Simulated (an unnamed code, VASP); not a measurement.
One calculation of PdAuC4N4, two programs

```
Pd C Au N
1.0
     6.14444    0.00000    0.00000
     0.00000    6.14444    0.00000
     0.00000    0.00000    6.14444
Pd C Au N
1 4 1 4
Cartesian
  3.0722 3.0722 3.0722
  1.2034 1.2034 1.2034
  1.2034 4.9410 4.9410
  4.9410 1.2034 4.9410
  4.9410 4.9410 1.2034
  0.0000 0.0000 0.0000
  1.8815 1.8815 1.8815
  1.8815 4.2629 4.2629
  4.2629 1.8815 4.2629
  4.2629 4.2629 1.8815
```

Alike in both runs: functional PBE; k mesh 4 × 4 × 4; occupations gaussian, width 0.1 eV; collinear spin.

The unnamed code relaxed the structure, and its values are those at the end. VASP's run is a single point on that final structure, the one shown.

```csv
,VASP,unnamed code
version,VASP 6.6.1,unnamed code
potentials or method,"VASP PAW PBE potentials, release 64 (Pd_sv_GW, C, Au_sv_GW, N)","scalar-relativistic, plane waves, PAW"
plane-wave cutoff (eV),700,420
valence electrons in the cell,73,73
```

The unnamed code gave:

* gap on the k mesh at the Fermi level (eV): none
* pressure (GPa): 0.0
* rms of the force components (eV/Å): 0.005
* net moment per atom (μB): 0.26
* size of the moment on the site where the two differ most (μB): 1.07

**Question.** What did VASP give for the same quantities?

**Answer.** gap on the k mesh at the Fermi level (eV): none; pressure (GPa): 0.2; rms of the force components (eV/Å): 0.168; net moment per atom (μB): 0.26; size of the moment on the site where the two differ most (μB): 1.22.

Site moments also hang on the region over which each program counts them. A gap of «none» marks a metal or a gap that the smearing closes. One of these differences is far larger than is usual between the two programs; its cause wasn't traced.

Spin-orbit coupling is off throughout. Noted on VASP's run: the standard files for N, O and F lose accuracy on very short bonds.

Run times:

- unnamed code: 130 s of wall time on 1 thread of an Intel Xeon Platinum 8488C (Sapphire Rapids), started by `dft run input.yaml --threads 1 --pin off --max-ram 2560MiB --backend cpu --events-out ev --progress --plain --runs-dir out`.

Each time is that of a single run on a shared host, so it is rough. The unnamed code's time covers its whole relaxation, of 8 steps. The unnamed code was a development build.
